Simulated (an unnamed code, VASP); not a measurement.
## CsBe3Ag: VASP beside the unnamed code

```xyz
5
Lattice="4.7203 0.0000 0.0000 0.0000 4.7203 0.0000 0.0000 0.0000 4.7203" Properties=species:S:1:pos:R:3 pbc="T T T"
Cs    0.0000    0.0000    0.0000
Be    0.0000    2.3601    2.3601
Be    2.3601    0.0000    2.3601
Be    2.3601    2.3601    0.0000
Ag    2.3601    2.3601    2.3601
```

Change from the starting cell: species swapped into the TlCuCl3 type (Pm-3m, No. 221).

Alike in both runs: functional PBE; k mesh 8 × 8 × 8; occupations gaussian, width 0.1 eV; no spin polarisation.

The unnamed code relaxed the structure, and its values are those at the end. VASP's run is a single point on that final structure, the one shown.

|  | VASP | unnamed code |
| --- | --- | --- |
| version | VASP 6.6.1 | unnamed code |
| potentials or method | VASP PAW PBE potentials, release 64 (Cs_sv, Be, Ag) | scalar-relativistic, plane waves, PAW |
| plane-wave cutoff (eV) | 520 | 420 |
| valence electrons in the cell | 26 | 34 |

|  | VASP | unnamed code | unnamed code less VASP |
| --- | --- | --- | --- |
| gap on the k mesh at the Fermi level (eV) | none | none | - |
| pressure (GPa) | 0.0 | 0.0 | -0.05 |

A gap of «none» marks a metal or a gap that the smearing closes. VASP's potentials hold 26 valence electrons a cell and the unnamed code's 34, so a difference there can come from the potentials and not from the codes.

Neither program's run includes spin-orbit coupling.

Cost of the runs:

|  | VASP | unnamed code |
| --- | --- | --- |
| wall time | not given | 5.6 s |
| run on | 1 core | 1 thread |
| processor | Intel Xeon 6975P-C (Granite Rapids) | Intel Xeon 6975P-C (Granite Rapids) |
| launch command | `mpirun -np 1 vasp_std > vasp.out` | `dft run input.yaml --threads 1 --pin off --max-ram 2560MiB --backend cpu --events-out ev --progress --plain --runs-dir out` |

Each run was timed once on a host shared with other jobs, which can slow it. The unnamed code's time covers its whole relaxation, of 2 steps. The unnamed code was a development build.
